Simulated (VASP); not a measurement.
# ZrGeSe3 in VASP: notebook, part 2 of 2

VASP 6.6.1. Earlier steps stand in the parts before.

## (4) Single point, PBE+D3(BJ)

INCAR

```
PREC     = Accurate       # precision mode
ENCUT    = 520            # plane-wave cutoff, eV
EDIFF    = 1E-6           # SCF threshold, eV
ISMEAR   = -1             # smearing method
SIGMA    = 0.15           # smearing width, eV
LREAL    = False          # projectors in reciprocal space
LASPH    = True           # aspherical terms in the spheres
NELM     = 60             # most SCF steps
ALGO     = Normal         # electronic algorithm
ISIF     = 2              # what is computed and relaxed
LWAVE    = False          # write WAVECAR
LCHARG   = False          # write CHGCAR
LDIPOL   = True         
IDIPOL   = 3            
DIPOL    = 0.5 0.5 0.270
GGA      = PE             # functional
IVDW     = 12             # dispersion correction
NBANDS   = 30             # bands
```

KPOINTS

```
Automatic mesh
0
Gamma
  12 12 1
```

POSCAR

```
ZrGeSe3
1.0
    3.7310982009      0.0000000000      0.0000000000
   -1.8655491005      3.2312258260      0.0000000000
    0.0000000000      0.0000000000     38.0944430000
Zr Ge Se
1 1 3
Direct
    0.3333333333      0.6666666667      0.3213030000
    0.0000000000      0.0000000000      0.2115530000
    0.3333333333      0.6666666667      0.1746120000
    0.0000000000      0.0000000000      0.3631450000
    0.6666666667      0.3333333333      0.2783370000
```

Potentials or basis: VASP PAW PBE potentials, release 64 (Zr_sv, Ge_d, Se).

On the command line:

```console
cat potpaw_PBE.64/Zr_sv/POTCAR potpaw_PBE.64/Ge_d/POTCAR potpaw_PBE.64/Se/POTCAR > POTCAR
mpirun -np 1 vasp_std > vasp.out
```

OUTCAR:

```text
PREC = Accurate
   ENCUT = 520
   EDIFF = 1E-6
   ISMEAR = -1
   LREAL = False
   LASPH = True
   NELM = 60
   ISIF = 2
   GGA = PE
   IVDW = 12
 IVDW          = 12

 ion  position               nearest neighbor table
   1  0.333  0.667  0.321-   4 2.68   4 2.68   4 2.68   5 2.71   5 2.71   5 2.71
   2  0.000  0.000  0.212-   3 2.57   3 2.57   3 2.57
   3  0.333  0.667  0.175-   2 2.57   2 2.57   2 2.57
   4  0.000  0.000  0.363-   1 2.68   1 2.68   1 2.68
   5  0.667  0.333  0.278-   1 2.71   1 2.71   1 2.71

  LATTYP: Found a hexagonal cell.
 ALAT       =     3.7310982009
[... 831 lines left out ...]
  -------------------------------------------------------------------------------------
  Total       0.12176     0.12176    -0.00124    -0.00000    -0.00000     0.00000
  in kB       0.42478     0.42478    -0.00432    -0.00000    -0.00000     0.00000
  external pressure =        0.28 kB  Pullay stress =        0.00 kB

 VOLUME and BASIS-vectors are now :
 -----------------------------------------------------------------------------
  energy-cutoff  :      520.00
  volume of cell :      459.27
      direct lattice vectors                 reciprocal lattice vectors
     3.731098201  0.000000000  0.000000000     0.268017604  0.154740036  0.000000000
    -1.865549101  3.231225826  0.000000000     0.000000000  0.309480072  0.000000000
     0.000000000  0.000000000 38.094443000     0.000000000  0.000000000  0.026250548

 POSITION                                       TOTAL-FORCE (eV/Angst)
 -----------------------------------------------------------------------------------
     -0.00000      2.15415     12.23986        -0.000000      0.000000      0.034358
      0.00000      0.00000      8.05899         0.000000     -0.000000      0.040473
     -0.00000      2.15415      6.65175         0.000000     -0.000000     -0.013621
      0.00000      0.00000     13.83381         0.000000     -0.000000      0.004667
      1.86555      1.07708     10.60309         0.000000     -0.000000     -0.065877
 -----------------------------------------------------------------------------------
    total drift:                                0.000001     -0.000000     -0.001428

  FREE ENERGIE OF THE ION-ELECTRON SYSTEM (eV)
  ---------------------------------------------------
  free  energy   TOTEN  =       -29.5852502544 eV

  energy  without entropy=      -29.4990212241  energy(sigma->0) =      -29.54213574

 vacuum level on the upper side and lower side of the slab         2.573         2.621
```

stdout:

```text
POSCAR found type information on POSCAR ZrGeSe
 POSCAR found :  3 types and       5 ions
 scaLAPACK will be used
 LDA part: xc-table for (Slater+PW92), standard interpolation
 POSCAR, INCAR and KPOINTS ok, starting setup
 FFT: planning ... GRIDC
 FFT: planning ... GRID_SOFT
 FFT: planning ... GRID
 WAVECAR not read
 entering main loop
```

It took 5.2 min on 1 thread of Intel Xeon 6975P-C (Granite Rapids), shared host; peak memory 0.66 GiB.

What came out:

| Quantity | Value |
| --- | --- |
| Free energy | -29.5853 eV |
| Largest force | 0.066 eV/Å |
| Dispersion energy per atom | -0.309 eV |

Forces in eV/Å, atoms in the order of the input:
```
Zr   0.000  0.000  0.034
Ge   0.000  0.000  0.040
Se   0.000  0.000 -0.014
Se   0.000  0.000  0.005
Se   0.000  0.000 -0.066
```

Levels at points of the mesh, in eV from the Fermi level:
```csv
k point,band 19,band 20,band 21,band 22,band 23,band 24,band 25,band 26
"(0.00, 0.00, 0.00)",-1.09,-0.43,-0.43,-0.25,0.83,0.83,1.20,2.21
"(0.50, 0.00, 0.00)",-2.45,-2.43,-1.46,-1.27,-0.04,1.97,2.45,2.78
```

## (5) Single point, PBE+D3(BJ)

This run uses another cell than the first one.

INCAR

```
PREC     = Accurate       # precision mode
ENCUT    = 520            # plane-wave cutoff, eV
EDIFF    = 1E-6           # SCF threshold, eV
ISMEAR   = -1             # smearing method
SIGMA    = 0.15           # smearing width, eV
LREAL    = F              # projectors in reciprocal space
LASPH    = T              # aspherical terms in the spheres
NELM     = 60             # most SCF steps
ALGO     = Normal         # electronic algorithm
ISIF     = 2              # what is computed and relaxed
LWAVE    = F              # write WAVECAR
LCHARG   = T              # write CHGCAR
LDIPOL   = T            
IDIPOL   = 3            
DIPOL    = 0.5 0.5 0.270
GGA      = PE             # functional
IVDW     = 12             # dispersion correction
LELF     = T              # ELF
LVHAR    = T            
LVACPOTAV= T            
NBANDS   = 30             # bands
```

KPOINTS is that of step 4.

POSCAR

```
ZrGeSe3
1.0
    3.7357089478      0.0000000000      0.0000000000
   -1.8678544739      3.2352188499      0.0000000000
    0.0000000000      0.0000000000     38.0944430000
Zr Ge Se
1 1 3
Direct
    0.3333333333      0.6666666667      0.3210854256
    0.0000000000      0.0000000000      0.2119509796
    0.3333333333      0.6666666667      0.1750809692
    0.0000000000      0.0000000000      0.3627962870
    0.6666666667      0.3333333333      0.2780363386
```

On the command line:

```console
cat potpaw_PBE.64/Zr_sv/POTCAR potpaw_PBE.64/Ge_d/POTCAR potpaw_PBE.64/Se/POTCAR > POTCAR
mpirun -np 1 vasp_std > vasp.out
```

Wall time 5.1 min (1 thread of Intel Xeon 6975P-C (Granite Rapids), shared host); peak memory 0.65 GiB.

It converged, with:

```yaml
Free_energy: -29.5859 eV
Largest_force: 0.027 eV/Å
Band_gap_on_the_k_mesh: zero (filled and empty bands overlap)
Dispersion_energy_per_atom: -0.308 eV
Work_function_of_the_upper_face: 5.15 eV
Work_function_of_the_lower_face: 5.21 eV
```

Forces in eV/Å, atoms in the order of the input:
```
Zr   0.000  0.000  0.000
Ge   0.000  0.000  0.027
Se   0.000  0.000 -0.026
Se   0.000  0.000  0.018
Se   0.000  0.000 -0.019
```

Levels at points of the mesh, in eV from the Fermi level:
```
           k point  band 19  band 20  band 21  band 22  band 23  band 24  band 25  band 26
(0.00, 0.00, 0.00)    -1.11    -0.46    -0.46    -0.24     0.82     0.82     1.19     2.20
(0.50, 0.00, 0.00)    -2.47    -2.44    -1.49    -1.26    -0.05     1.98     2.42     2.76
```

## (6) Single point, PBE+D3(BJ), collinear spin

INCAR

```
ALGO = Normal ; DIPOL = 0.5 0.5 0.270
EDIFF = 1E-7 ; ENCUT = 520
GGA = PE ; IDIPOL = 3
ISIF = 2 ; ISMEAR = 0
ISPIN = 2 ; IVDW = 12
LASPH = True ; LCHARG = False
LDIPOL = True ; LMAXMIX = 4
LORBIT = 11 ; LREAL = False
LWAVE = False ; MAGMOM = 1 0 0 0 0
NBANDS = 34 ; NELM = 150
PREC = Accurate ; SIGMA = 0.1
```

KPOINTS

```
k-points
0
Gamma
  6 6 1
```

POSCAR

```
ZrGeSe3
1.0
    3.7310980000      0.0000000000      0.0000000000
   -1.8655490000      3.2312260000      0.0000000000
    0.0000000000      0.0000000000     38.0944430000
Zr Ge Se
1 1 3
Direct
    0.3333330000      0.6666670000      0.3213030000
    0.0000000000      0.0000000000      0.2115530000
    0.3333330000      0.6666670000      0.1746120000
    0.0000000000      0.0000000000      0.3631450000
    0.6666670000      0.3333330000      0.2783370000
```

Potentials or basis: VASP PAW PBE potentials, release 64 (Zr_sv, Ge_d, Se).

On the command line:

```console
cat potpaw_PBE.64/Zr_sv/POTCAR potpaw_PBE.64/Ge_d/POTCAR potpaw_PBE.64/Se/POTCAR > POTCAR
mpirun -np 1 vasp_std > vasp.out
```

OUTCAR:

```text
EDIFF = 1E-7
   ENCUT = 520
   GGA = PE
   ISIF = 2
   ISMEAR = 0
   ISPIN = 2
   IVDW = 12
   LASPH = True
   LORBIT = 11
   LREAL = False
   NELM = 150
   PREC = Accurate
 IVDW          = 12

 ion  position               nearest neighbor table
   1  0.333  0.667  0.321-   4 2.68   4 2.68   4 2.68   5 2.71   5 2.71   5 2.71
   2  0.000  0.000  0.212-   3 2.57   3 2.57   3 2.57
   3  0.333  0.667  0.175-   2 2.57   2 2.57   2 2.57
   4  0.000  0.000  0.363-   1 2.68   1 2.68   1 2.68
   5  0.667  0.333  0.278-   1 2.71   1 2.71   1 2.71

  LATTYP: Found a hexagonal cell.
[... 746 lines left out ...]

 POSITION                                       TOTAL-FORCE (eV/Angst)
 -----------------------------------------------------------------------------------
     -0.00000      2.15415     12.23986        -0.000000      0.000000      0.027139
      0.00000      0.00000      8.05899         0.000000      0.000000     -0.002788
     -0.00000      2.15415      6.65175         0.000000     -0.000000      0.013000
      0.00000      0.00000     13.83381         0.000000      0.000000     -0.005014
      1.86555      1.07707     10.60309        -0.000000      0.000000     -0.032337
 -----------------------------------------------------------------------------------
    total drift:                                0.003245     -0.001871     -0.001424

  FREE ENERGIE OF THE ION-ELECTRON SYSTEM (eV)
  ---------------------------------------------------
  free  energy   TOTEN  =       -29.5180463789 eV

  energy  without entropy=      -29.5051192452  energy(sigma->0) =      -29.51158281

 vacuum level on the upper side and lower side of the slab         2.520         2.681

 total charge

# of ion       s       p       d       tot
------------------------------------------
    1        2.166   6.006   1.494   9.666
    2        1.300   0.835  10.021  12.156
    3        1.481   2.289   0.031   3.801
    4        1.463   2.402   0.029   3.894
    5        1.461   2.393   0.033   3.887
--------------------------------------------------
tot          7.872  13.926  11.607  33.405

 magnetization (x)

# of ion       s       p       d       tot
------------------------------------------
    1        0.000  -0.000  -0.000  -0.000
    2       -0.000  -0.000  -0.000  -0.000
    3       -0.000  -0.000  -0.000  -0.000
    4       -0.000  -0.000  -0.000  -0.000
    5       -0.000   0.000  -0.000   0.000
--------------------------------------------------
tot         -0.000  -0.000  -0.000  -0.000
```

It took 8.1 min on 1 thread of Intel Xeon 6975P-C (Granite Rapids), shared host; peak memory 0.8 GiB.

Results:

| Quantity | Value |
| --- | --- |
| Free energy | -29.5180 eV |
| Largest force | 0.032 eV/Å |
| Net moment | 0.00 μB per cell |
| Valence electrons inside the program's atomic spheres | Zr 9.67; Ge 12.16; Se 3.80, 3.89 (each value once) |
| Dispersion energy per atom | -0.309 eV |

Forces in eV/Å, atoms in the order of the input:
```
Zr   0.000  0.000  0.027
Ge   0.000  0.000 -0.003
Se   0.000  0.000  0.013
Se   0.000  0.000 -0.005
Se   0.000  0.000 -0.032
```

## (7) Summary

```tsv
spin	cell	k mesh	smearing	gap on the mesh (eV)	largest force (eV/Å)	work function (eV)
off	a = 3.731, b = 3.731, c = 38.094 Å, angles 90.0, 90.0, 120.0°, 5 atoms, atomic positions A	12 × 12 × 1	gaussian 0.1 eV	none	0.03	5.14
off	a = 3.731, b = 3.731, c = 38.094 Å, angles 90.0, 90.0, 120.0°, 5 atoms, atomic positions A	12 × 12 × 1	fermi-dirac 0.15 eV	-	0.07	-
off	a = 3.736, b = 3.736, c = 38.094 Å, angles 90.0, 90.0, 120.0°, 5 atoms, atomic positions B	12 × 12 × 1	fermi-dirac 0.15 eV	none	0.03	5.15
collinear	a = 3.731, b = 3.731, c = 38.094 Å, angles 90.0, 90.0, 120.0°, 5 atoms, atomic positions A	6 × 6 × 1	gaussian 0.1 eV	-	0.03	-
```

Alike in all rows: task single point; level PBE+D3(BJ); potentials or basis VASP PAW PBE potentials, release 64 (Zr_sv, Ge_d, Se); cutoff (eV) 520.

Absolute energies hang on the potentials; compare differences alone.
